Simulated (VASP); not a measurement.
# In (Pm-3m) in VASP: further runs, part 2 of 2

VASP 6.6.1.

## (3) Single point, PBEsol

This run uses another cell than the first one, of 26.91 Å³/atom.

INCAR

```
SYSTEM = In
ALGO = Normal ; EDIFF = 1E-6
ENCUT = 500 ; GGA = PS
GGA_COMPAT = .FALSE. ; ISIF = 2
ISMEAR = 1 ; LASPH = .TRUE.
LCHARG = .FALSE. ; LREAL = .FALSE.
LWAVE = .FALSE. ; NBANDS = 12
NELM = 120 ; PREC = Accurate
SIGMA = 0.1
```

KPOINTS

```
k-points
0
G
  7 7 7
  0 0 0
```

POSCAR

```
In
1.0
    2.9966580582      0.0000000000      0.0000000000
    0.0000000000      2.9966580582      0.0000000000
    0.0000000000      0.0000000000      2.9966580582
In
1
Direct
    0.0000000000      0.0000000000      0.0000000000
```

Potentials or basis: VASP PAW PBE potentials, release 64 (In_d).

Launch:

```sh
$ cat potpaw_PBE.64/In_d/POTCAR > POTCAR
$ mpirun -np 1 vasp_std > vasp.out
```

OUTCAR:

```text
SYSTEM = In
   EDIFF = 1E-6
   ENCUT = 500
   GGA = PS
   ISIF = 2
   ISMEAR = 1
   LASPH = .TRUE.
   LREAL = .FALSE.
   NELM = 120
   PREC = Accurate

 ion  position               nearest neighbor table
   1  0.000  0.000  0.000-

  LATTYP: Found a simple cubic cell.
 ALAT       =     2.9966580582

  Lattice vectors:

 A1 = (   2.9966580582,   0.0000000000,   0.0000000000)
 A2 = (   0.0000000000,   2.9966580582,   0.0000000000)
 A3 = (   0.0000000000,   0.0000000000,   2.9966580582)

Analysis of symmetry for initial positions (statically):
=====================================================================
 Subroutine PRICEL returns:
 Original cell was already a primitive cell.

 Routine SETGRP: Setting up the symmetry group for a
 simple cubic supercell.

 Subroutine GETGRP returns: Found 48 space group operations
 (whereof 48 operations were pure point group operations)
 out of a pool of 48 trial point group operations.

The static configuration has the point symmetry O_h .

Analysis of symmetry for dynamics (positions and initial velocities):
=====================================================================
 Subroutine PRICEL returns:
 Original cell was already a primitive cell.

 Routine SETGRP: Setting up the symmetry group for a
 simple cubic supercell.

 Subroutine GETGRP returns: Found 48 space group operations
 (whereof 48 operations were pure point group operations)
 out of a pool of 48 trial point group operations.

The dynamic configuration has the point symmetry O_h .

 Subroutine INISYM returns: Found 48 space group operations
 (whereof 48 operations are pure point group operations),
 and found     1 'primitive' translations

----------------------------------------------------------------------------------------

                                     Primitive cell

  volume of cell :      26.9099

  direct lattice vectors                    reciprocal lattice vectors
     2.996658058  0.000000000  0.000000000     0.333705074  0.000000000  0.000000000
     0.000000000  2.996658058  0.000000000     0.000000000  0.333705074  0.000000000
     0.000000000  0.000000000  2.996658058     0.000000000  0.000000000  0.333705074

  length of vectors
     2.996658058  2.996658058  2.996658058     0.333705074  0.333705074  0.333705074

  position of ions in fractional coordinates (direct lattice)
     0.000000000  0.000000000  0.000000000

  ion indices of the primitive-cell ions
   primitive index   ion index
                 1           1

----------------------------------------------------------------------------------------

 KPOINTS: k-points

Automatic generation of k-mesh.
 Grid dimensions read from file:
 generate k-points for:    7    7    7

 Generating k-lattice:

  Cartesian coordinates                     Fractional coordinates (reciprocal lattice)
     0.047672153  0.000000000  0.000000000     0.142857143  0.000000000  0.000000000
     0.000000000  0.047672153  0.000000000     0.000000000  0.142857143  0.000000000
     0.000000000  0.000000000  0.047672153     0.000000000  0.000000000  0.142857143

  Length of vectors
     0.047672153  0.047672153  0.047672153

  Shift w.r.t. Gamma in fractional coordinates (k-lattice)
     0.000000000  0.000000000  0.000000000

 Subroutine IBZKPT returns following result:
 ===========================================

 Found     20 irreducible k-points:

 Following reciprocal coordinates:
            Coordinates               Weight
  0.000000  0.000000  0.000000      1.000000
  0.142857  0.000000  0.000000      6.000000
  0.285714  0.000000  0.000000      6.000000
  0.428571  0.000000  0.000000      6.000000
  0.142857  0.142857  0.000000     12.000000
  0.285714  0.142857  0.000000     24.000000
[... 12 lines left out ...]
  0.428571  0.428571  0.285714     24.000000
  0.428571  0.428571  0.428571      8.000000
   k-points           NKPTS =     20   k-points in BZ     NKDIM =     20   number of bands    NBANDS=     12
   number of dos      NEDOS =    301   number of ions     NIONS =      1
   total plane-waves  NPLWV =  13824
   dimension x,y,z NGX =    24 NGY =   24 NGZ =   24
   dimension x,y,z NGXF=    48 NGYF=   48 NGZF=   48
   ions per type =               1
   NGX,Y,Z   is equivalent  to a cutoff of  13.31, 13.31, 13.31 a.u.
   NGXF,Y,Z  is equivalent  to a cutoff of  26.63, 26.63, 26.63 a.u.
 SYSTEM =  In
   PREC   = accura    normal or accurate (medium, high low for compatibility)
   ISTART =      0    job   : 0-new  1-cont  2-samecut
   ICHARG =      2    charge: 1-file 2-atom 10-const
   ISPIN  =      1    spin polarized calculation?
   LNONCOLLINEAR =      F non collinear calculations
   LSORBIT =      F    spin-orbit coupling
   LASPH  =      T    aspherical Exc in radial PAW
   ENCUT  =  500.0 eV  36.75 Ry    6.06 a.u.   5.46  5.46  5.46*2*pi/ulx,y,z
   NELM   =    120;   NELMIN=  2; NELMDL= -5     # of ELM steps
   EDIFF  = 0.1E-05   stopping-criterion for ELM
   LREAL  =      F    real-space projection
   EDIFFG = 0.1E-04   stopping-criterion for IOM
   NSW    =      0    number of steps for IOM
   IBRION =     -1    ionic relax: 0-MD 1-quasi-New 2-CG
   NFREE  =      0    steps in history (QN), initial steepest desc. (CG)
   ISIF   =      2    stress and relaxation
   ISYM   =      2    0-nonsym 1-usesym 2-fastsym
   POTIM  = 0.5000    time-step for ionic-motion
   TEBEG  =    0.0;   TEEND  =   0.0 temperature during run
   PSTRESS=    0.0 pullay stress
   NELECT =      13.0000    total number of electrons
   NUPDOWN=      -1.0000    fix difference up-down
   EMIN   =  10.00;   EMAX   =-10.00  energy-range for DOS
   EFERMI =   0.00;   METHOD = LEGACY
   ISMEAR =     1;   SIGMA  =   0.10  broadening in eV -4-tet -1-fermi 0-gaus
   EFERMI_NEDOS =   21; number of points for ismear=-14 and -15
   IALGO  =     38    algorithm
   IMIX   =      4    mixing-type and parameters
     AMIX     =   0.40;   BMIX     =  1.00
     AMIX_MAG =   1.60;   BMIX_MAG =  1.00
  volume/ion in A,a.u.               =      26.91       181.60
  Fermi-wavevector in a.u.,A,eV,Ry     =   1.284553  2.427454 22.450659  1.650077
  Thomas-Fermi vector in A             =   2.416740
   LORBIT       =      0    0 simple, 1 ext, 2 COOP (PROOUT), +10 PAW based schemes
   GGA     = PS    functional components
   LHFCALC =     F    Hartree Fock is set to
   AEXX    =    0.0000 exact exchange contribution
   IVDW    =     0    specifies the selected vdW correction
   LEPSILON=     F    determine dielectric tensor
   LRPA    =     F    only Hartree local field effects (RPA)
 non-spin polarized calculation
 Methfessel and Paxton  Order N= 1 SIGMA  =   0.10
  energy-cutoff  :      500.00
  volume of cell :       26.91
 maximum number of plane-waves:       696
 NGX is ok and might be reduce to    24

 number of electron      13.0000013 magnetization

 Free energy of the ion-electron system (eV)
  ---------------------------------------------------
  ext. energy  EPLUGINS =         0.00000000
  ---------------------------------------------------
  free energy    TOTEN  =        -2.88763583 eV

  energy without entropy =       -2.88467233  energy(sigma->0) =       -2.88664800

 E-fermi :   6.8379     XC(G=0): -10.1990

 val. band max:        6.8318501040   @ k =   0.4286   0.4286   0.4286
 cond. band min:       7.3274159194   @ k =   0.2857   0.0000   0.0000
 fundamental gap:      0.4955658154
 Fermi energy:         6.8379391104

 k-point     1 :       0.0000    0.0000    0.0000
  band No.  band energies     occupation
      1      -8.1484      2.00000
      2      -8.1484      2.00000
      3      -7.3205      2.00000
      4      -7.3205      2.00000
      5      -7.3205      2.00000
      6      -2.5399      2.00000
      7      14.4024      0.00000
      8      14.4024      0.00000
      9      14.4024      0.00000
     10      17.7084      0.00000
     11      17.7084      0.00000
     12      18.9365      0.00000
[... 271 lines left out ...]
 k-point    20 :       0.4286    0.4286    0.4286
  band No.  band energies     occupation
      1      -7.8251      2.00000
      2      -7.8181      2.00000
      3      -7.8181      2.00000
      4      -7.1312      2.00000
      5      -7.1312      2.00000
      6       6.8319      1.10285
      7       9.0485      0.00000
      8       9.0485      0.00000
      9      11.3922      0.00000
     10      13.6736      0.00000
     11      14.7245      0.00000
     12      14.7245      0.00000

------------------------ aborting loop because EDIFF is reached ----------------------------------------

  FORCE on cell =-STRESS in cart. coord.  units (eV):
  Direction    XX          YY          ZZ          XY          YZ          ZX
  --------------------------------------------------------------------------------------
  -------------------------------------------------------------------------------------
  Total        0.0012941      0.0012941      0.0012941     -0.0000000      0.0000000     -0.0000000
  in kB        0.0770509      0.0770509      0.0770509     -0.0000000      0.0000000     -0.0000000
  external PRESSURE =       0.0770509 kB  Pullay stress =       0.0000000 kB

 VOLUME and BASIS-vectors are now :
 -----------------------------------------------------------------------------
  energy-cutoff  :      500.00
  volume of cell :       26.91
      direct lattice vectors                 reciprocal lattice vectors
     2.996658058  0.000000000  0.000000000     0.333705074  0.000000000  0.000000000
     0.000000000  2.996658058  0.000000000     0.000000000  0.333705074  0.000000000
     0.000000000  0.000000000  2.996658058     0.000000000  0.000000000  0.333705074

 POSITION                                       TOTAL-FORCE (eV/Angst)
 -----------------------------------------------------------------------------------
      0.00000      0.00000      0.00000         0.000000      0.000000      0.000000
 -----------------------------------------------------------------------------------
    total drift:                                0.000000     -0.000000      0.000000

  FREE ENERGIE OF THE ION-ELECTRON SYSTEM (eV)
  ---------------------------------------------------
  free  energy   TOTEN  =        -2.8876358346 eV

  energy  without entropy=       -2.8846723250  energy(sigma->0) =       -2.88664800
```

It took 4.4 s on 1 thread of Intel Xeon 8481C, shared host; peak memory 0.14 GiB.

Results:

| Item | Value |
| --- | --- |
| Free energy | -2.8876 eV |
| Pressure | 0.0 GPa |
| Band gap on the k mesh | zero (an odd number of electrons rules out a gap without spin polarisation) |

Caveat: the PAW data sets were made with another functional, which shifts forces and pressure a little; spin-orbit coupling is left out, which moves the levels of the heavy elements.

The gap in the log of VASP goes by the Fermi energy; the results here count the filled bands.